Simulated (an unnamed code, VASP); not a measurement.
BN: VASP beside the unnamed code

```
B N
1.0
     1.25112    0.72234    3.37293
    -1.25112    0.72234    3.37293
     0.00000   -1.44467    3.37293
B N
1 1
Direct
  0.99967 0.99967 0.99967
  0.33276 0.33276 0.33276
```

Alike in both runs: task single point; functional PBEsol; k mesh 10 × 10 × 10; no spin polarisation.

|  | VASP | unnamed code |
| --- | --- | --- |
| version | VASP 6.6.1 | unnamed code |
| potentials or method | VASP PAW PBE potentials, release 64 (B, N), cutoff 600 eV | plane waves, PAW |
| occupations | fermi-dirac, width 0.1 eV | fermi-dirac |
| valence electrons in the cell | 8 | 8 |

```csv
,VASP,unnamed code,unnamed code less VASP
gap on the k mesh at the Fermi level (eV),4.14,4.15,+0.010
```

VASP's potentials were made for PBE, not for PBEsol.
